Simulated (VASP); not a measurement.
# Ga2SbP (P-4m2) in VASP: further runs, part 2 of 2

VASP 6.6.1. The steps go on from the part before.

## 4. Single point, PBE (24.41 Å³/atom)

This run uses another cell than the first one, of 24.41 Å³/atom.

Contents of INCAR:

```
SYSTEM = Ga2SbP
PREC     = Accurate       ! precision mode
ENCUT    = 520            ! plane-wave cutoff, eV
EDIFF    = 1E-6           ! SCF threshold, eV
ISMEAR   = -1             ! smearing method
SIGMA    = 0.02           ! smearing width, eV
LREAL    = .False.        ! projectors in reciprocal space
LASPH    = .True.         ! aspherical terms in the spheres
NELM     = 100            ! most SCF steps
ALGO     = Normal         ! electronic algorithm
ISIF     = 2              ! what is computed and relaxed
LWAVE    = .False.        ! write WAVECAR
LCHARG   = .True.         ! write CHGCAR
GGA      = PE             ! functional
LELF     = .True.         ! ELF
LVHAR    = .True.       
NBANDS   = 26             ! bands
```

Contents of KPOINTS:

```
Automatic mesh
0
Gamma
  6 6 4
  0 0 0
```

Contents of POSCAR:

```
Ga2SbP
1.0
    4.0980685454      0.0000000000      0.0000000000
    0.0000000000      4.0980685454      0.0000000000
    0.0000000000      0.0000000000      5.8146327244
P Ga Sb
1 2 1
Direct
    0.0000000000      0.0000000000      0.0000000000
    0.0000000000      0.5000000000      0.7764199684
    0.5000000000      0.0000000000      0.2235800316
    0.5000000000      0.5000000000      0.5000000000
```

Potentials or basis: VASP PAW PBE potentials, release 64 (P, Ga_d, Sb).

Command:

```sh
$ cat potpaw_PBE.64/P/POTCAR potpaw_PBE.64/Ga_d/POTCAR potpaw_PBE.64/Sb/POTCAR > POTCAR
$ mpirun -np 1 vasp_std > vasp.out
```

OUTCAR:

```text
SYSTEM = Ga2SbP
   PREC = Accurate
   ENCUT = 520
   EDIFF = 1E-6
   ISMEAR = -1
   LREAL = .False.
   LASPH = .True.
   NELM = 100
   ISIF = 2
   GGA = PE

 ion  position               nearest neighbor table
   1  0.000  0.000  0.000-   2 2.43   3 2.43   2 2.43   3 2.43
   2  0.000  0.500  0.776-   1 2.43   1 2.43   4 2.60   4 2.60
   3  0.500  0.000  0.224-   1 2.43   1 2.43   4 2.60   4 2.60
   4  0.500  0.500  0.500-   2 2.60   3 2.60   3 2.60   2 2.60

  LATTYP: Found a simple tetragonal cell.
 ALAT       =     4.0980685454
 C/A-ratio  =     1.4188715147

  Lattice vectors:

 A1 = (   4.0980685454,   0.0000000000,   0.0000000000)
 A2 = (   0.0000000000,   4.0980685454,   0.0000000000)
 A3 = (   0.0000000000,   0.0000000000,   5.8146327244)

Analysis of symmetry for initial positions (statically):
=====================================================================
 Subroutine PRICEL returns:
 Original cell was already a primitive cell.

 Routine SETGRP: Setting up the symmetry group for a
 simple tetragonal supercell.

 Subroutine GETGRP returns: Found  8 space group operations
 (whereof  8 operations were pure point group operations)
 out of a pool of 16 trial point group operations.

The static configuration has the point symmetry D_2d.

Analysis of symmetry for dynamics (positions and initial velocities):
=====================================================================
 Subroutine PRICEL returns:
 Original cell was already a primitive cell.

 Routine SETGRP: Setting up the symmetry group for a
 simple tetragonal supercell.

 Subroutine GETGRP returns: Found  8 space group operations
 (whereof  8 operations were pure point group operations)
[... 119 lines left out ...]
   EMIN   =  10.00;   EMAX   =-10.00  energy-range for DOS
   EFERMI =   0.00;   METHOD = LEGACY
   ISMEAR =    -1;   SIGMA  =   0.02  broadening in eV -4-tet -1-fermi 0-gaus
   EFERMI_NEDOS =   21; number of points for ismear=-14 and -15
   IALGO  =     38    algorithm
   IMIX   =      4    mixing-type and parameters
     AMIX     =   0.40;   BMIX     =  1.00
     AMIX_MAG =   1.60;   BMIX_MAG =  1.00
  volume/ion in A,a.u.               =      24.41       164.75
  Fermi-wavevector in a.u.,A,eV,Ry     =   1.173858  2.218269 18.748035  1.377942
  Thomas-Fermi vector in A             =   2.310264
   LORBIT       =      0    0 simple, 1 ext, 2 COOP (PROOUT), +10 PAW based schemes
   GGA     = PE    functional components
   LHFCALC =     F    Hartree Fock is set to
   AEXX    =    0.0000 exact exchange contribution
   IVDW    =     0    specifies the selected vdW correction
   LEPSILON=     F    determine dielectric tensor
   LRPA    =     F    only Hartree local field effects (RPA)
 non-spin polarized calculation
  energy-cutoff  :      520.00
  volume of cell :       97.65
 maximum number of plane-waves:      2661
   NGX = 15   NGY = 15   NGZ = 21

 number of electron      36.0000031 magnetization

 Free energy of the ion-electron system (eV)
  ---------------------------------------------------
  ext. energy  EPLUGINS =         0.00000000
  ---------------------------------------------------
  free energy    TOTEN  =       -16.16561233 eV

  energy without entropy =      -16.16542072  energy(sigma->0) =      -16.16551653

 E-fermi :   5.0308     XC(G=0):  -9.4215

 val. band max:        4.9697178493   @ k =   0.0000   0.0000   0.0000
 cond. band min:       5.0766338419   @ k =   0.0000   0.0000   0.0000
 fundamental gap:      0.1069159926
 Fermi energy:         5.0307892580

 k-point     1 :       0.0000    0.0000    0.0000
  band No.  band energies     occupation
      1     -10.1494      2.00000
      2     -10.0808      2.00000
      3     -10.0808      2.00000
      4     -10.0734      2.00000
      5     -10.0378      2.00000
      6     -10.0378      2.00000
[... 685 lines left out ...]
     25      11.5902      0.00000
     26      12.4073      0.00000

 [... further k-points ...]

------------------------ aborting loop because EDIFF is reached ----------------------------------------

  FORCE on cell =-STRESS in cart. coord.  units (eV):
  Direction    XX          YY          ZZ          XY          YZ          ZX
  --------------------------------------------------------------------------------------
  -------------------------------------------------------------------------------------
  Total        1.1591656      1.1591656      1.1366684      0.0000000      0.0000000      0.0000000
  in kB       19.0184599     19.0184599     18.6493478      0.0000000      0.0000000      0.0000000
  external PRESSURE =      18.8954225 kB  Pullay stress =       0.0000000 kB

 VOLUME and BASIS-vectors are now :
 -----------------------------------------------------------------------------
  energy-cutoff  :      520.00
  volume of cell :       97.65
      direct lattice vectors                 reciprocal lattice vectors
     4.098068545  0.000000000  0.000000000     0.244017392  0.000000000  0.000000000
     0.000000000  4.098068545  0.000000000     0.000000000  0.244017392  0.000000000
     0.000000000  0.000000000  5.814632724     0.000000000  0.000000000  0.171979908

 POSITION                                       TOTAL-FORCE (eV/Angst)
 -----------------------------------------------------------------------------------
      0.00000      0.00000      0.00000         0.000000      0.000000      0.000000
      0.00000      2.04903      4.51460         0.000000      0.000000      0.030365
      2.04903      0.00000      1.30004        -0.000000      0.000000     -0.030365
      2.04903      2.04903      2.90732         0.000000     -0.000000      0.000000
 -----------------------------------------------------------------------------------
    total drift:                                0.000000     -0.000000     -0.000000

  FREE ENERGIE OF THE ION-ELECTRON SYSTEM (eV)
  ---------------------------------------------------
  free  energy   TOTEN  =       -16.1656123348 eV

  energy  without entropy=      -16.1654207173  energy(sigma->0) =      -16.16551653
```

Run time: 30 s. Hardware: 1 thread of Intel Xeon 6975P-C (Granite Rapids), shared host; peak memory 0.24 GiB.

Results:

```
Free energy            : -16.1656 eV
Pressure               : 1.9 GPa
Largest force          : 0.030 eV/Å
Band gap on the k mesh : 0.11 eV
```

Forces in eV/Å, atoms in the order of the input:
```
P    0.000  0.000  0.000
Ga   0.000  0.000  0.030
Ga   0.000  0.000 -0.030
Sb   0.000  0.000  0.000
```

Levels at points of the mesh, in eV from the valence-band top:
```csv
k point,band 16,band 17,band 18,band 19,band 20,band 21
"(0.00, 0.00, 0.00)",-0.26,0.00,0.00,0.11,0.95,1.73
"(0.50, 0.00, 0.00)",-3.40,-2.15,-0.66,1.60,3.04,4.45
"(0.50, 0.50, 0.00)",-2.80,-2.80,-2.47,0.89,1.12,1.12
"(0.00, 0.00, 0.50)",-2.56,-1.15,-1.15,0.98,1.62,2.76
"(0.50, 0.00, 0.50)",-1.41,-1.29,-0.52,0.27,1.15,3.64
"(0.50, 0.50, 0.50)",-3.62,-3.52,-3.39,3.85,3.85,4.10
```

Caveat: semilocal functionals underestimate gaps, and a narrow one can read as zero; spin-orbit coupling is left out, which moves the levels of the heavy elements.

## 5. Single point, PBE

This run uses another cell than the first one, of 25.17 Å³/atom.

Contents of INCAR:

```
PREC = Accurate
ENCUT = 520
EDIFF = 1E-6
ISMEAR = -1
SIGMA = 0.02
LREAL = False
LASPH = True
NELM = 100
ALGO = Normal
ISIF = 2
LWAVE = False
LCHARG = False
GGA = PE
NBANDS = 26
```

Contents of KPOINTS:

```
regular mesh
0
Gamma
  6 6 4
```

Contents of POSCAR:

```
Ga2SbP
1.0
    4.1398884598      0.0000000000      0.0000000000
    0.0000000000      4.1398884598      0.0000000000
    0.0000000000      0.0000000000      5.8739698096
P Ga Sb
1 2 1
Direct
    0.0000000000      0.0000000000      0.0000000000
    0.0000000000      0.5000000000      0.7764199684
    0.5000000000      0.0000000000      0.2235800316
    0.5000000000      0.5000000000      0.5000000000
```

Command:

```sh
$ cat potpaw_PBE.64/P/POTCAR potpaw_PBE.64/Ga_d/POTCAR potpaw_PBE.64/Sb/POTCAR > POTCAR
$ mpirun -np 1 vasp_std > vasp.out
```

It took 26 s on 1 thread of Intel Xeon 6975P-C (Granite Rapids), shared host; peak memory 0.25 GiB.

Results (log left out):

```yaml
Free_energy: -16.1836 eV
Pressure: 0.1 GPa
Largest_force: 0.009 eV/Å
Band_gap_on_the_k_mesh: zero (filled and empty bands touch)
```

Forces on the atoms (eV/Å):
```
P    0.000  0.000  0.000
Ga   0.000  0.000  0.009
Ga   0.000  0.000 -0.009
Sb   0.000  0.000  0.000
```

Levels at points of the mesh, in eV from the Fermi level:
| k point | band 14 | band 15 | band 16 | band 17 | band 18 | band 19 | band 20 | band 21 | band 22 | band 23 |
| --- | --- | --- | --- | --- | --- | --- | --- | --- | --- | --- |
| (0.00, 0.00, 0.00) | -2.89 | -2.89 | -0.26 | -0.03 | -0.01 | -0.01 | 0.98 | 1.69 | 3.13 | 3.13 |
| (0.50, 0.00, 0.00) | -5.53 | -3.40 | -3.27 | -2.08 | -0.63 | 1.56 | 2.95 | 4.39 | 4.47 | 4.89 |
| (0.50, 0.50, 0.00) | -6.86 | -2.99 | -2.70 | -2.70 | -2.38 | 0.94 | 1.14 | 1.14 | 1.62 | 8.16 |
| (0.00, 0.00, 0.50) | -3.92 | -2.47 | -2.47 | -1.11 | -1.11 | 1.00 | 1.66 | 2.68 | 3.48 | 5.59 |
| (0.50, 0.00, 0.50) | -6.32 | -2.04 | -1.36 | -1.25 | -0.50 | 0.21 | 1.05 | 3.66 | 3.84 | 4.18 |
| (0.50, 0.50, 0.50) | -6.71 | -3.48 | -3.48 | -3.38 | -3.25 | 3.72 | 3.72 | 4.10 | 4.44 | 4.78 |

Caveat: semilocal functionals underestimate gaps, and a narrow one can read as zero; spin-orbit coupling is left out, which moves the levels of the heavy elements.

## 6. The runs side by side

```csv
cell,gap on the mesh (eV),pressure (GPa),largest force (eV/Å)
"a = 4.055, b = 4.055, c = 5.754 Å, 4 atoms, atomic positions A",0.22,4.1,0.08
"a = 4.093, b = 4.093, c = 5.803 Å, 4 atoms, atomic positions B",0.14,2.2,0.07
"a = 4.098, b = 4.098, c = 5.815 Å, 4 atoms, atomic positions A",0.11,1.9,0.03
"a = 4.140, b = 4.140, c = 5.874 Å, 4 atoms, atomic positions A",none,0.1,0.01
```

Alike in all rows: task single point; level PBE; potentials or basis VASP PAW PBE potentials, release 64 (P, Ga_d, Sb); no spin polarisation; k mesh 6 × 6 × 4; cutoff (eV) 520; smearing fermi-dirac 0.02 eV.

Caveats: semilocal functionals underestimate gaps, and a narrow one can read as zero; spin-orbit coupling is left out, which moves the levels of the heavy elements; the cell stands under pressure (at least some runs).

Absolute energies hang on the potentials; compare differences alone.

The gap in the log of VASP goes by the Fermi energy; the results here count the filled bands.